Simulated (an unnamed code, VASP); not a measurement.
**Li4Zr3O in VASP and in the unnamed code**

Contents of INCAR:

```
  PREC = Accurate
  ENCUT = 1340
  EDIFF = 1E-7
  ISMEAR = 0
  SIGMA = 0.2
  LREAL = False
  LASPH = True
  NELM = 120
  ALGO = Normal
  ISIF = 3
  LWAVE = False
  LCHARG = False
  GGA = PE
  IBRION = 2
  NSW = 36
  EDIFFG = -0.08
  GGA_COMPAT = False
  NELMIN = 4
```

KPOINTS

```
regular mesh
0
Gamma
  6 6 1
```

The input POSCAR:

```
Li4Zr3O
1.0
    3.0547219700      0.0000000000      0.0000000000
   -1.5273609900      2.6454668300      0.0000000000
    0.0000000000      0.0000000000     16.7055107900
Li Zr O
4 3 1
Direct
    0.0000000000      0.0000000000      0.8600000000
    0.6666666700      0.3333333300      0.4370000000
    0.3333333300      0.6666666700      0.5780000000
    0.6666666700      0.3333333300      0.7190000000
    0.3333333300      0.6666666700      0.0000000000
    0.6666666700      0.3333333300      0.1470000000
    0.3333333300      0.6666666700      0.2930000000
    0.0000000000      0.0000000000      0.0730000000
```

Input for the unnamed code:

```yaml
crystal:
  lattice:
    - [3.05472197, 0.0, 0.0]
    - [-1.52736099, 2.64546683, 0.0]
    - [0.0, 0.0, 16.70551079]
  atoms:
    - { symbol: Li, position: [0.0, 0.0, 0.86] }
    - { symbol: Li, position: [0.66666667, 0.33333333, 0.437] }
    - { symbol: Li, position: [0.33333333, 0.66666667, 0.578] }
    - { symbol: Li, position: [0.66666667, 0.33333333, 0.719] }
    - { symbol: Zr, position: [0.33333333, 0.66666667, 0.0] }
    - { symbol: Zr, position: [0.66666667, 0.33333333, 0.147] }
    - { symbol: Zr, position: [0.33333333, 0.66666667, 0.293] }
    - { symbol: O, position: [0.0, 0.0, 0.073] }
basis:
  ecutwfc: 420
kpoints:
  mp_grid: { grid: [6, 6, 1] }
hamiltonian:
  xc: pbe
scf:
  occupations: { method: gaussian, width: 0.2 }
  lower_state_search: "off"
output:
  forces: true
  stress: true
  eigenvalues: true
relax:
  adjacent_minimum: "off"
  f_tol: 0.08
  max_steps: 16
  cell: { stress_tol: 0.8 }
```

Alike in both runs: task relaxation of cell and atoms; functional PBE; k mesh 6 × 6 × 1; occupations gaussian, width 0.2 eV; no spin polarisation.

|  | VASP | unnamed code |
| --- | --- | --- |
| version | VASP 6.6.1 | unnamed code |
| potentials or method | VASP PAW PBE potentials, release 64 (Li_sv, Zr_sv, O_h) | scalar-relativistic, plane waves, PAW |
| plane-wave cutoff (eV) | 1340 | 420 |
| valence electrons in the cell | 54 | 54 |

```csv
,VASP,unnamed code,unnamed code less VASP
"gap on the k mesh at the Fermi level, each at its own relaxed structure (eV)",none,none,-
relaxed volume (Å³/atom),19.94,19.63,-0.310
relaxed length of the cell vector where the two differ most in proportion (Å),17.848,17.575,-0.2738
```

A gap of «none» marks a metal or a gap that the smearing closes.

The k mesh is coarse, so the values compare programs but aren't converged. Noted on VASP's run: the volume moved by over 15 %.

How long it took:

- unnamed code: 9.1 s of wall time on 1 thread of an Intel Xeon 6975P-C (Granite Rapids), started by `dft run input.yaml --threads 1 --pin off --max-ram 2560MiB --backend cpu --events-out ev --progress --plain --runs-dir out`.

Each run was timed once on a host shared with other jobs, which can slow it. The unnamed code's time covers its whole relaxation, of 5 steps. The unnamed code was a development build.
